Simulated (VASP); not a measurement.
# HfHO2 in VASP: notebook, part 2 of 2

VASP 6.6.1.

## 4. Single point, PBE+D3(BJ), collinear spin

INCAR reads:

```
  PREC = Accurate
  ENCUT = 520
  EDIFF = 1E-6
  ISMEAR = 0
  SIGMA = 0.05
  LREAL = F
  LASPH = T
  NELM = 200
  ALGO = Normal
  ISIF = 2
  LWAVE = F
  LCHARG = F
  ISPIN = 2
  MAGMOM = 0 0 0 1
  LORBIT = 11
  LMAXMIX = 4
  LDIPOL = T
  IDIPOL = 3
  DIPOL = 0.5 0.5 0.282
  GGA = PE
  IVDW = 12
  NBANDS = 24
  GGA_COMPAT = F
  NELMDL = -8
```

KPOINTS reads:

```
Automatic mesh
0
Gamma
  9 9 1
```

POSCAR reads:

```
HfHO2
1.0
    3.2429183338      0.0000000000      0.0000000000
   -1.6214591669      2.8084496594      0.0000000000
    0.0000000000      0.0000000000     18.9470812416
Hf O H
1 2 1
Direct
    0.0000000000      0.0000000000      0.2624964002
    0.3333333333      0.6666666667      0.3138784896
    0.6666666667      0.3333333333      0.2111143109
    0.8888888889      0.1111111111      0.3392122069
```

Potentials or basis: VASP PAW PBE potentials, release 64 (Hf_pv, O, H).

The run is started by

```
> cat potpaw_PBE.64/Hf_pv/POTCAR potpaw_PBE.64/O/POTCAR potpaw_PBE.64/H/POTCAR > POTCAR
> mpirun -np 1 vasp_std > vasp.out
```

OUTCAR:

```text
PREC = Accurate
   ENCUT = 520
   EDIFF = 1E-6
   ISMEAR = 0
   LREAL = F
   LASPH = T
   NELM = 200
   ISIF = 2
   ISPIN = 2
   LORBIT = 11
   GGA = PE
   IVDW = 12
   NELMDL = -8
 IVDW          = 12

 ion  position               nearest neighbor table
   1  0.000  0.000  0.262-   4 1.58   3 2.11   3 2.11   3 2.11   2 2.11   2 2.11   2 2.11
   2  0.333  0.667  0.314-   1 2.11   1 2.11   1 2.11
   3  0.667  0.333  0.211-   1 2.11   1 2.11   1 2.11
   4  0.889  0.111  0.339-   1 1.58

  LATTYP: Found a hexagonal cell.
 ALAT       =     3.2429183338
 C/A-ratio  =     5.8426020304

  Lattice vectors:

 A1 = (   3.2429183338,   0.0000000000,   0.0000000000)
 A2 = (  -1.6214591669,   2.8084496594,   0.0000000000)
 A3 = (   0.0000000000,   0.0000000000,  18.9470812416)

Analysis of symmetry for initial positions (statically):
=====================================================================
 Subroutine PRICEL returns:
 Original cell was already a primitive cell.

 Routine SETGRP: Setting up the symmetry group for a
 hexagonal supercell.

 Subroutine GETGRP returns: Found  2 space group operations
 (whereof  2 operations were pure point group operations)
 out of a pool of 24 trial point group operations.

The static configuration has the point symmetry C_1h.

Analysis of symmetry for dynamics (positions and initial velocities):
=====================================================================
 Subroutine PRICEL returns:
 Original cell was already a primitive cell.

 Routine SETGRP: Setting up the symmetry group for a
 hexagonal supercell.

 Subroutine GETGRP returns: Found  2 space group operations
 (whereof  2 operations were pure point group operations)
 out of a pool of 24 trial point group operations.

The dynamic configuration has the point symmetry C_1h.

Analysis of structural, dynamic, and magnetic symmetry:
=====================================================================
 Subroutine PRICEL returns:
 Original cell was already a primitive cell.

 Routine SETGRP: Setting up the symmetry group for a
 hexagonal supercell.

 Subroutine GETGRP returns: Found  2 space group operations
 (whereof  2 operations were pure point group operations)
 out of a pool of 24 trial point group operations.

The overall configuration has the point symmetry C_1h.

 Subroutine INISYM returns: Found  2 space group operations
 (whereof  2 operations are pure point group operations),
 and found     1 'primitive' translations

----------------------------------------------------------------------------------------

                                     Primitive cell

  volume of cell :     172.5619

  direct lattice vectors                    reciprocal lattice vectors
     3.242918334  0.000000000  0.000000000     0.308364225  0.178034169  0.000000000
    -1.621459167  2.808449659  0.000000000     0.000000000  0.356068337  0.000000000
     0.000000000  0.000000000 18.947081242     0.000000000  0.000000000  0.052778578

  length of vectors
     3.242918334  3.242918334 18.947081242     0.356068337  0.356068337  0.052778578

  position of ions in fractional coordinates (direct lattice)
     0.000000000  0.000000000  0.262496400
     0.333333333  0.666666667  0.313878490
     0.666666667  0.333333333  0.211114311
     0.888888889  0.111111111  0.339212207

  ion indices of the primitive-cell ions
   primitive index   ion index
                 1           1
                 2           2
                 3           3
                 4           4

[... 83 lines left out ...]
   EMIN   =  10.00;   EMAX   =-10.00  energy-range for DOS
   EFERMI =   0.00;   METHOD = LEGACY
   ISMEAR =     0;   SIGMA  =   0.05  broadening in eV -4-tet -1-fermi 0-gaus
   EFERMI_NEDOS =   21; number of points for ismear=-14 and -15
   IALGO  =     38    algorithm
   IMIX   =      4    mixing-type and parameters
     AMIX     =   0.40;   BMIX     =  1.00
     AMIX_MAG =   1.60;   BMIX_MAG =  1.00
  volume/ion in A,a.u.               =      43.14       291.13
  Fermi-wavevector in a.u.,A,eV,Ry     =   0.836249  1.580282  9.514730  0.699313
  Thomas-Fermi vector in A             =   1.949942
   LORBIT       =     11    0 simple, 1 ext, 2 COOP (PROOUT), +10 PAW based schemes
   GGA     = PE    functional components
   LHFCALC =     F    Hartree Fock is set to
   AEXX    =    0.0000 exact exchange contribution
   IVDW    =    12    specifies the selected vdW correction
   LEPSILON=     F    determine dielectric tensor
   LRPA    =     F    only Hartree local field effects (RPA)
 spin polarized calculation
 Gauss-broadening in eV      SIGMA  =   0.05
  energy-cutoff  :      520.00
  volume of cell :      172.56
 maximum number of plane-waves:      4704
   NGX = 13   NGY = 13   NGZ = 71

 dipolmoment           0.000000      0.000000      0.000012 electrons x Angstroem

 number of electron      23.0000012 magnetization       0.0874485

 dipolmoment           0.000000      0.000000     -0.032648 electrons x Angstroem

 Free energy of the ion-electron system (eV)
  ---------------------------------------------------
  ext. energy  EPLUGINS =         0.00000000
  ---------------------------------------------------
  free energy    TOTEN  =       -29.67810874 eV

  energy without entropy =      -29.67713630  energy(sigma->0) =      -29.67762252

 E-fermi :  -3.4470     XC(G=0):  -3.0522

 val. band max:       -3.4821674263   @ k =  -0.2222  -0.4444   0.0000
 cond. band min:      -3.3788582833   @ k =  -0.1111   0.3333   0.0000
 fundamental gap:      0.1033091429
 Fermi energy:        -3.4469642130

 spin component 1

 k-point     1 :       0.0000    0.0000    0.0000
  band No.  band energies     occupation
      1     -34.2572      1.00000
      2     -33.7453      1.00000
      3     -33.7376      1.00000
      4     -23.1333      1.00000
      5     -21.0303      1.00000
      6      -9.7743      1.00000
[... 613 lines left out ...]
     22       7.8361      0.00000
     23       8.0946      0.00000

 [... further k-points ...]

 spin component 2

 k-point     1 :       0.0000    0.0000    0.0000
  band No.  band energies     occupation
      1     -34.2348      1.00000
      2     -33.7393      1.00000
      3     -33.7268      1.00000
      4     -23.1017      1.00000
      5     -21.0131      1.00000
      6      -9.7157      1.00000
[... 613 lines left out ...]
     22       7.8337      0.00000
     23       8.0962      0.00000

 [... further k-points ...]

 [bands above 23 left out]

------------------------ aborting loop because EDIFF is reached ----------------------------------------

 vacuum level on the upper side and lower side of the slab       (xc-potential included)        -0.325         0.211

 Edisp (eV)   -0.40282

 E8    (eV) :    -0.1724

  FORCE on cell =-STRESS in cart. coord.  units (eV):
  Direction    XX          YY          ZZ          XY          YZ          ZX
  --------------------------------------------------------------------------------------
  -------------------------------------------------------------------------------------
  Total       3.13111     3.77952     6.97748     0.56154     1.96005    -3.39490
  in kB      29.07125    35.09154    64.78346     5.21373    18.19838   -31.52050
  external pressure =       42.98 kB  Pullay stress =        0.00 kB

 VOLUME and BASIS-vectors are now :
 -----------------------------------------------------------------------------
  energy-cutoff  :      520.00
  volume of cell :      172.56
      direct lattice vectors                 reciprocal lattice vectors
     3.242918334  0.000000000  0.000000000     0.308364225  0.178034169  0.000000000
    -1.621459167  2.808449659  0.000000000     0.000000000  0.356068337  0.000000000
     0.000000000  0.000000000 18.947081242     0.000000000  0.000000000  0.052778578

 POSITION                                       TOTAL-FORCE (eV/Angst)
 -----------------------------------------------------------------------------------
      0.00000      0.00000      4.97354         1.904850     -1.099766     -6.323733
     -0.00000      1.87230      5.94708        -0.463255      0.267461      1.585154
      1.62146      0.93615      4.00000         0.349583     -0.201832      0.572327
      2.70243      0.31205      6.42708        -1.791178      1.034137      4.166251
 -----------------------------------------------------------------------------------
    total drift:                                0.000011     -0.000006     -0.000307

  FREE ENERGIE OF THE ION-ELECTRON SYSTEM (eV)
  ---------------------------------------------------
  free  energy   TOTEN  =       -30.0809273345 eV

  energy  without entropy=      -30.0799548973  energy(sigma->0) =      -30.08044112

 vacuum level on the upper side and lower side of the slab         1.852         2.545

 total charge

# of ion       s       p       d       tot
------------------------------------------
    1        0.361   6.728   1.725   8.814
    2        1.589   3.442   0.000   5.031
    3        1.568   3.488   0.000   5.055
    4        0.540   0.025   0.000   0.565
--------------------------------------------------
tot          4.058  13.682   1.725  19.465

 magnetization (x)

# of ion       s       p       d       tot
------------------------------------------
    1        0.001   0.005   0.021   0.027
    2        0.002   0.022   0.000   0.024
    3        0.000   0.003   0.000   0.003
    4        0.022   0.000   0.000   0.022
--------------------------------------------------
tot          0.024   0.031   0.021   0.076
```

It took 9.7 min on 1 thread of Oxide Virtual Turin-like, shared host; peak memory 0.42 GiB.

What came out:

| Quantity | Value |
| --- | --- |
| Free energy | -30.0809 eV |
| Largest force | 6.695 eV/Å |
| Net moment | 0.09 μB per cell |
| Site moments | Hf +0.03; O +0.02, +0.00; H +0.02 μB |
| Valence electrons inside the program's atomic spheres | Hf 8.81; O 5.03, 5.05; H 0.56 |
| Dispersion energy per atom | -0.101 eV |

Forces on the atoms (eV/Å):
```
Hf   1.905 -1.100 -6.324
O   -0.463  0.267  1.585
O    0.350 -0.202  0.572
H   -1.791  1.034  4.166
```

Caveat: spin-orbit coupling is left out, which moves the levels of the heavy elements.

## 5. Single point, PBE+D3(BJ), collinear spin

INCAR reads:

```
ALGO = Normal
DIPOL = 0.5 0.5 0.292
EDIFF = 1E-6
ENCUT = 520
GGA = PE
GGA_COMPAT = False
IDIPOL = 3
ISIF = 2
ISMEAR = 0
ISPIN = 2
IVDW = 12
LASPH = True
LCHARG = True
LDIPOL = True
LELF = True
LMAXMIX = 4
LORBIT = 11
LREAL = False
LVACPOTAV = True
LVHAR = True
LWAVE = False
MAGMOM = 0 0 0 1
NBANDS = 24
NELM = 200
NELMDL = -8
PREC = Accurate
SIGMA = 0.05
```

KPOINTS reads:

```
k-points
0
Gamma
  9 9 1
```

POSCAR, as its differences from that of step 4:

```diff
@@ -11,2 +11,2 @@
     0.6666666667      0.3333333333      0.2111143109
-    0.8888888889      0.1111111111      0.3392122069
+    1.1111111111     -0.1111111111      0.3798517117
```

The run is started by

```
> cat potpaw_PBE.64/Hf_pv/POTCAR potpaw_PBE.64/O/POTCAR potpaw_PBE.64/H/POTCAR > POTCAR
> mpirun -np 1 vasp_std > vasp.out
```

It took 6.7 min on 1 thread of Oxide Virtual Turin-like, shared host; peak memory 0.42 GiB.

It converged, with:

* Free energy: -31.1597 eV
* Largest force: 0.782 eV/Å
* Band gap on the k mesh: 1.67 eV (least direct gap 2.08 eV)
* Net moment: 1.00 μB per cell
* Site moments: Hf +0.07; O +0.15, +0.02; H +0.31 μB
* Valence electrons inside the program's atomic spheres: Hf 8.47; O 5.06, 5.07; H 0.41
* Dispersion energy per atom: -0.105 eV

Forces on the atoms (eV/Å):
```
Hf  -0.053  0.031  0.202
O    0.372 -0.215 -0.654
O   -0.002  0.001  0.244
H   -0.317  0.183  0.207
```

Levels at points of the mesh, in eV from the valence-band top:
Spin up:
```
           k point  band 9  band 10  band 11  band 12  band 13  band 14  band 15  band 16
(0.00, 0.00, 0.00)   -3.53    -2.46    -2.40    -0.41     3.11     3.11     4.02     5.25
```
Spin down:
```csv
k point,band 9,band 10,band 11,band 12,band 13,band 14
"(0.00, 0.00, 0.00)",-3.04,-2.35,-2.31,1.67,3.15,3.18
```

Caveat: spin-orbit coupling is left out, which moves the levels of the heavy elements.

## 6. Single point, PBE+D3(BJ), collinear spin

INCAR reads:

```
PREC = Accurate
ENCUT = 520
EDIFF = 1E-6
ISMEAR = 0
SIGMA = 0.05
LREAL = F
LASPH = T
NELM = 200
ALGO = Normal
ISIF = 2
LWAVE = F
LCHARG = F
ISPIN = 2
MAGMOM = 0 0 0 1
LORBIT = 11
LMAXMIX = 4
LDIPOL = T
IDIPOL = 3
DIPOL = 0.5 0.5 0.304
GGA = PE
IVDW = 12
NBANDS = 24
GGA_COMPAT = F
NELMDL = -8
```

KPOINTS reads:

```
regular mesh
0
Gamma
  9 9 1
```

POSCAR, as its differences from that of step 5:

```diff
@@ -11,2 +11,2 @@
     0.6666666667      0.3333333333      0.2111143109
-    1.1111111111     -0.1111111111      0.3798517117
+    1.1111111111     -0.1111111111      0.4273524317
```

Potentials or basis: VASP PAW PBE potentials, release 64 (Hf_pv, O, H).

The run is started by

```
> cat potpaw_PBE.64/Hf_pv/POTCAR potpaw_PBE.64/O/POTCAR potpaw_PBE.64/H/POTCAR > POTCAR
> mpirun -np 1 vasp_std > vasp.out
```

Wall time 7.1 min (1 thread of Oxide Virtual Turin-like, shared host); peak memory 0.42 GiB.

It converged, with:

```yaml
Free_energy: -31.2939 eV
Largest_force: 0.337 eV/Å
Band_gap_on_the_k_mesh: 3.21 eV (least direct gap 3.81 eV)
Net_moment: 1.00 μB per cell
Site_moments: Hf +0.00; O +0.03, +0.00; H +0.38 μB
Valence_electrons_inside_the_program's_atomic_spheres: Hf 8.44; O 5.07; H 0.38
Dispersion_energy_per_atom: -0.098 eV
```

Forces in eV/Å, atoms in the order of the input:
```
Hf  -0.005  0.003  0.064
O    0.050 -0.029 -0.332
O    0.004 -0.003  0.208
H   -0.050  0.029  0.060
```

Levels at points of the mesh, in eV from the valence-band top:
Spin up:
```tsv
k point	band 9	band 10	band 11	band 12	band 13	band 14	band 15	band 16
(0.00, 0.00, 0.00)	-2.33	-1.40	-1.39	-0.87	4.01	4.01	4.58	6.26
```
Spin down:
```csv
k point,band 8,band 9,band 10,band 11,band 12,band 13,band 14,band 15
"(0.00, 0.00, 0.00)",-4.35,-1.83,-1.38,-1.37,3.21,4.01,4.01,4.86
```

Caveat: spin-orbit coupling is left out, which moves the levels of the heavy elements.

## 7. Single point, PBE+D3(BJ), collinear spin

INCAR reads:

```
  ALGO = Normal
  DIPOL = 0.5 0.5 0.287
  EDIFF = 1E-6
  ENCUT = 520
  GGA = PE
  GGA_COMPAT = False
  IDIPOL = 3
  ISIF = 2
  ISMEAR = 0
  ISPIN = 2
  IVDW = 12
  LASPH = True
  LCHARG = False
  LDIPOL = True
  LMAXMIX = 4
  LORBIT = 11
  LREAL = False
  LWAVE = False
  MAGMOM = 0 0 0 1
  NBANDS = 24
  NELM = 200
  NELMDL = -8
  PREC = Accurate
  SIGMA = 0.05
```

KPOINTS reads:

```
k-points
0
Gamma
  9 9 1
```

POSCAR, as its differences from that of step 6:

```diff
@@ -11,2 +11,2 @@
     0.6666666667      0.3333333333      0.2111143109
-    1.1111111111     -0.1111111111      0.4273524317
+    1.2222222222     -0.2222222222      0.3592680664
```

Potentials or basis: VASP PAW PBE potentials, release 64 (Hf_pv, O, H).

The run is started by

```
> cat potpaw_PBE.64/Hf_pv/POTCAR potpaw_PBE.64/O/POTCAR potpaw_PBE.64/H/POTCAR > POTCAR
> mpirun -np 1 vasp_std > vasp.out
```

OUTCAR:

```text
EDIFF = 1E-6
   ENCUT = 520
   GGA = PE
   ISIF = 2
   ISMEAR = 0
   ISPIN = 2
   IVDW = 12
   LASPH = True
   LORBIT = 11
   LREAL = False
   NELM = 200
   NELMDL = -8
   PREC = Accurate
 IVDW          = 12

 ion  position               nearest neighbor table
   1  0.000  0.000  0.262-   3 2.11   3 2.11   3 2.11   2 2.11   2 2.11   2 2.11   4 2.22
   2  0.333  0.667  0.314-   4 1.06   1 2.11   1 2.11   1 2.11
   3  0.667  0.333  0.211-   1 2.11   1 2.11   1 2.11
   4  0.222  0.778  0.359-   2 1.06   1 2.22

  LATTYP: Found a hexagonal cell.
 ALAT       =     3.2429183338
 C/A-ratio  =     5.8426020304

  Lattice vectors:

 A1 = (   3.2429183338,   0.0000000000,   0.0000000000)
 A2 = (  -1.6214591669,   2.8084496594,   0.0000000000)
 A3 = (   0.0000000000,   0.0000000000,  18.9470812416)

Analysis of symmetry for initial positions (statically):
[... 1461 lines left out ...]
 vacuum level on the upper side and lower side of the slab       (xc-potential included)        -0.474         0.467

 Edisp (eV)   -0.39448

 E8    (eV) :    -0.1691

  FORCE on cell =-STRESS in cart. coord.  units (eV):
  Direction    XX          YY          ZZ          XY          YZ          ZX
  --------------------------------------------------------------------------------------
  -------------------------------------------------------------------------------------
  Total       4.13645     3.73524     1.40438    -0.34746    -0.30775     0.53304
  in kB      38.40548    34.68037    13.03918    -3.22605    -2.85738     4.94911
  external pressure =       28.71 kB  Pullay stress =        0.00 kB

 VOLUME and BASIS-vectors are now :
 -----------------------------------------------------------------------------
  energy-cutoff  :      520.00
  volume of cell :      172.56
      direct lattice vectors                 reciprocal lattice vectors
     3.242918334  0.000000000  0.000000000     0.308364225  0.178034169  0.000000000
    -1.621459167  2.808449659  0.000000000     0.000000000  0.356068337  0.000000000
     0.000000000  0.000000000 18.947081242     0.000000000  0.000000000  0.052778578

 POSITION                                       TOTAL-FORCE (eV/Angst)
 -----------------------------------------------------------------------------------
      0.00000      0.00000      4.97354        -0.360645      0.208219     -2.641568
     -0.00000      1.87230      5.94708         0.156706     -0.090474      1.939046
      1.62146      0.93615      4.00000        -0.001464      0.000845      0.606843
     -0.54049      2.18435      6.80708         0.205403     -0.118590      0.095679
 -----------------------------------------------------------------------------------
    total drift:                               -0.000028      0.000016     -0.000262

  FREE ENERGIE OF THE ION-ELECTRON SYSTEM (eV)
  ---------------------------------------------------
  free  energy   TOTEN  =       -30.8818524942 eV

  energy  without entropy=      -30.8812510222  energy(sigma->0) =      -30.88155176

 vacuum level on the upper side and lower side of the slab         1.861         2.828

 total charge

# of ion       s       p       d       tot
------------------------------------------
    1        0.319   6.616   1.647   8.583
    2        1.572   3.606   0.000   5.177
    3        1.566   3.486   0.000   5.052
    4        0.514   0.087   0.000   0.601
--------------------------------------------------
tot          3.972  13.795   1.647  19.414

 magnetization (x)

# of ion       s       p       d       tot
------------------------------------------
    1        0.027   0.021   0.358   0.406
    2        0.019   0.053   0.000   0.071
    3        0.001   0.027   0.000   0.028
    4        0.027   0.012   0.000   0.039
--------------------------------------------------
tot          0.075   0.112   0.358   0.545
```

stdout:

```text
POSCAR found type information on POSCAR HfO H
 POSCAR found :  3 types and       4 ions
 scaLAPACK will be used
 LDA part: xc-table for (Slater+PW92), standard interpolation
 POSCAR, INCAR and KPOINTS ok, starting setup
 FFT: planning ... GRIDC
 FFT: planning ... GRID_SOFT
 FFT: planning ... GRID
 WAVECAR not read
 entering main loop
```

Run time: 7 min. Hardware: 1 thread of Oxide Virtual Turin-like, shared host; peak memory 0.43 GiB.

Results:

| Item | Value |
| --- | --- |
| Free energy | -30.8819 eV |
| Largest force | 2.674 eV/Å |
| Net moment | 0.95 μB per cell |
| Site moments | Hf +0.41; O +0.07, +0.03; H +0.04 μB |
| Valence electrons inside the program's atomic spheres | Hf 8.58; O 5.18, 5.05; H 0.60 |
| Dispersion energy per atom | -0.099 eV |

Forces in eV/Å, atoms in the order of the input:
```
Hf  -0.361  0.208 -2.642
O    0.157 -0.090  1.939
O   -0.001  0.001  0.607
H    0.205 -0.119  0.096
```

Levels at points of the mesh, in eV from the Fermi level:
Spin up:
```
           k point  band 8  band 9  band 10  band 11  band 12  band 13  band 14  band 15  band 16  band 17
(0.00, 0.00, 0.00)   -8.65   -5.97    -5.29    -5.20    -1.02     0.59     0.72     1.52     2.88     3.07
```
Spin down:
```csv
k point,band 9,band 10,band 11,band 12,band 13,band 14
"(0.00, 0.00, 0.00)",-5.80,-5.22,-5.15,-0.13,0.96,1.05
```

Caveat: a moment this small can come from the mesh or the smearing; spin-orbit coupling is left out, which moves the levels of the heavy elements.

## 8. Summary

| cell | gap on the mesh (eV) | moment (μB) | largest force (eV/Å) |
| --- | --- | --- | --- |
| as given, atomic positions A | 2.57 | 1.00 | 0.56 |
| as given, atomic positions B | 3.86 | 1.00 | 0.21 |
| as given, atomic positions C | none | 0.09 | 6.70 |
| as given, atomic positions D | 1.67 | 1.00 | 0.78 |
| as given, atomic positions E | 3.21 | 1.00 | 0.34 |
| as given, atomic positions F | none | 0.95 | 2.67 |

Alike in all rows: task single point; level PBE+D3(BJ); potentials or basis VASP PAW PBE potentials, release 64 (Hf_pv, O, H); spin collinear; k mesh 9 × 9 × 1; cutoff (eV) 520; smearing gaussian 0.05 eV.

Caveats: spin-orbit coupling is left out, which moves the levels of the heavy elements; a moment this small can come from the mesh or the smearing (at least some runs).

Absolute energies hang on the potentials; compare differences alone.

The gap in the log of VASP goes by the Fermi energy; the results here count the filled bands.